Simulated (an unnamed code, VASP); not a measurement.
## Two plane-wave programs on MnS

```
CELL_PARAMETERS angstrom
0.00000 2.47346 2.47346
2.47346 0.00000 2.47346
2.47346 2.47346 0.00000
ATOMIC_POSITIONS crystal
Mn 0.00000 0.00000 0.00000
S 0.75000 0.75000 0.75000
```

Alike in both runs: functional r2SCAN; k mesh 9 × 9 × 9; occupations fermi-dirac, width 0.05 eV; collinear spin; Hubbard terms Mn d U = 1.0 eV.

```csv
,VASP,unnamed code
version,VASP 6.6.1,unnamed code
potentials or method,"VASP PAW PBE potentials, release 64 (Mn_pv, S)",unnamed-code PAW
plane-wave cutoff (eV),520,500
valence electrons in the cell,19,21
task,single point,band structure
```

```csv
,VASP,unnamed code,unnamed code less VASP
gap on the k mesh at the Fermi level (eV),none,none,-
net moment per atom (μB),2.07,2.09,+0.022
size of the moment on the site where the two differ most (μB),3.84,3.50,-0.342
```

VASP's potentials were made for PBE, not for r2SCAN. Site moments also hang on the region over which each program counts them. The programs project onto different local orbitals, so the same U acts differently, and such runs can settle in different states. A gap of «none» marks a metal or a gap that the smearing closes. VASP's potentials hold 19 valence electrons a cell and the unnamed code's 21, so a difference there can come from the potentials and not from the codes.

Noted on the unnamed code's run: the magnetic or orbital state may not be the lowest.

Run times:

|  | VASP | unnamed code |
| --- | --- | --- |
| wall time | not given | 14 s |
| run on | 1 core | 2 threads |
| processor | AMD EPYC 9R45 (Zen 5) | AMD EPYC 9R45 (Zen 5) |
| launch command | `mpirun -np 1 vasp_std > vasp.out` | `dft run input.yaml --threads 2 --pin off --max-ram 5632MiB --backend cpu --events-out ev --progress --plain --runs-dir out` |

Each time is that of a single run on a host shared with other jobs, which can slow it. A time includes anything else that the run computed. The unnamed code was a development build.
